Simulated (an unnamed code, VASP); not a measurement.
# Two plane-wave programs on Y

The input INCAR:

```
SYSTEM = Y
  PREC = Accurate
  ENCUT = 520
  EDIFF = 1E-6
  ISMEAR = 0
  SIGMA = 0.15
  LREAL = .FALSE.
  LASPH = .TRUE.
  NELM = 80
  ALGO = Normal
  ISIF = 2
  LWAVE = .FALSE.
  LCHARG = .FALSE.
  GGA = PS
  NBANDS = 12
```

Contents of KPOINTS:

```
Automatic mesh
0
G
  16 16 16
  0 0 0
```

The input POSCAR:

```
Y
1.0
    0.0000000000      2.3607500000      2.6092500000
    2.3607500000      0.0000000000      2.6092500000
    2.3607500000      2.3607500000      0.0000000000
Y
1
Direct
    0.0000000000      0.0000000000      0.0000000000
```

Input for the unnamed code:

```yaml
crystal:
  lattice:
    - [0.0, 2.36075, 2.60925]
    - [2.36075, 0.0, 2.60925]
    - [2.36075, 2.36075, 0.0]
  atoms:
    - { symbol: "Y", position: [0.0, 0.0, 0.0] }
basis:
  ecutwfc: 420
kpoints:
  mp_grid: { grid: [16, 16, 16] }
hamiltonian:
  xc: pbesol
scf:
  occupations: { method: gaussian, width: 0.15 }
output:
  forces: true
  stress: true
  eigenvalues: true
```

Change from the starting cell: strain -0.050 along x and y, +0.050 along z, atoms carried along.

Alike in both runs: task single point; functional PBEsol; k mesh 16 × 16 × 16; occupations gaussian, width 0.15 eV; no spin polarisation.

|  | VASP | unnamed code |
| --- | --- | --- |
| version | VASP 6.6.1 | unnamed code |
| potentials or method | VASP PAW PBE potentials, release 64 (Y_sv) | scalar-relativistic, plane waves, PAW |
| plane-wave cutoff (eV) | 520 | 420 |
| valence electrons in the cell | 11 | 11 |

```csv
,VASP,unnamed code,unnamed code less VASP
gap on the k mesh at the Fermi level (eV),none,none,-
pressure (GPa),2.5,2.7,+0.17
"traceless stress, the component that is largest in VASP (GPa)",-2.36,-2.33,+0.030
```

VASP's potentials were made for PBE, not for PBEsol. A gap of «none» marks a metal or a gap that the smearing closes.

Time and hardware:

- unnamed code: 5.4 s of wall time on 1 thread of an Arm Neoverse V1, started by `dft run input.yaml --threads 1 --pin off --max-ram 2560MiB --backend cpu --events-out ev --progress --plain --runs-dir out`.

Each time is that of a single run on a host shared with other jobs, which can slow it. A run may also have computed things that aren't shown. The unnamed code was a development build. These times show the scale of the cost.
